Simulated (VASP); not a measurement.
Here is a VASP 6.6.1 calculation.

INCAR

```
SYSTEM = Ge3W2
PREC     = Accurate       ! precision mode
ENCUT    = 600            ! plane-wave cutoff, eV
EDIFF    = 1E-6           ! SCF threshold, eV
ISMEAR   = 0              ! smearing method
SIGMA    = 0.1            ! smearing width, eV
LREAL    = .FALSE.        ! projectors in reciprocal space
LASPH    = .TRUE.         ! aspherical terms in the spheres
NELM     = 80             ! most SCF steps
ALGO     = Normal         ! electronic algorithm
ISIF     = 3              ! what is computed and relaxed
LWAVE    = .FALSE.        ! write WAVECAR
LCHARG   = .FALSE.        ! write CHGCAR
GGA      = PE             ! functional
IBRION   = 2              ! ionic algorithm
NSW      = 90             ! ionic steps
EDIFFG   = -0.04          ! ionic threshold
```

The input KPOINTS:

```
regular mesh
0
G
  4 4 4
  0 0 0
```

File POSCAR:

```
Ge3W2
1.0
    4.0738268100      0.0000000000      0.0000000000
    0.0000000000      5.0115754300      0.0000000000
    0.0000000000      0.0000000000      6.0415619100
Ge W
3 2
Direct
    0.0000000000      0.0000000000      0.5000000000
    0.5000000000      0.0000000000      0.0000000000
    0.0000000000      0.0000000000      0.0000000000
    0.5000000000      0.5000000000      0.5000000000
    0.5000000000      0.0000000000      0.5000000000
```

Potentials or basis: VASP PAW PBE potentials, release 64 (Ge_d, W_sv).

Run with:

```bash
$ cat potpaw_PBE.64/Ge_d/POTCAR potpaw_PBE.64/W_sv/POTCAR > POTCAR
$ mpirun -np 1 vasp_std > vasp.out
```

(1) What does it give for the space group after relaxing (to 0.1 Å)?

(2) Predict the band gap on the k mesh.

(3) Predict the relaxed cell.

(4) What does it give for the relaxed volume?

Answers

(1) P4/mmm (No. 123).

(2) zero (bands 35 and 36 overlap by 0.63 eV).

(3) a = 5.170 Å, b = 4.890 Å, c = 5.162 Å, α = 90.00°, β = 90.00°, γ = 90.00°.

(4) 26.09 Å³/atom.

Caveat: the k points lie up to 0.32 Å⁻¹ apart in the final cell, too coarse for converged energies and pressures of a metal; a cell axis changed by over 15 % at a fixed basis, so the end point is rough; spin-orbit coupling is left out, which moves the levels of the heavy elements.

The PBE cell relaxation behind this (5 atoms in its input) took 15 min on one MPI rank of AMD EPYC 9R45 (Zen 5). The host was shared with other jobs, which can slow a run.
